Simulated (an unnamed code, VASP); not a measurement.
**Ge in VASP and in the unnamed code**

```xyz
2
Lattice="1.4881 -2.5947 0.0000 1.4881 2.5947 0.0000 0.0000 0.0000 4.7276" Properties=species:S:1:pos:R:3 pbc="T T T"
Ge    1.4881   -0.8643    1.1819
Ge    1.4881    0.8643    3.5457
```

Alike in both runs: task relaxation of cell and atoms; functional PBEsol; k mesh 12 × 12 × 7; occupations fermi-dirac, width 0.1 eV; no spin polarisation.

|  | VASP | unnamed code |
| --- | --- | --- |
| version | VASP 6.6.1 | unnamed code |
| potentials or method | VASP PAW PBE potentials, release 64 (Ge_d), cutoff 600 eV | plane waves, PAW |
| valence electrons in the cell | 28 | 28 |

```csv
,VASP,unnamed code,unnamed code less VASP
"gap on the k mesh at the Fermi level, each at its own relaxed structure (eV)",none,none,-
relaxed volume (Å³/atom),18.36,18.33,-0.023
relaxed length of the cell vector where the two differ most in proportion (Å),3.035,3.032,-0.0023
```

VASP's potentials were made for PBE, not for PBEsol. A gap of «none» marks a metal or a gap that the smearing closes.

Time and hardware:

- unnamed code: 65 s of wall time on 1 thread of an Arm Neoverse V1.

Each time is that of a single run on a host shared with other jobs, which can slow it. The unnamed code's time covers its whole relaxation, of 13 steps. The unnamed code was a development build.
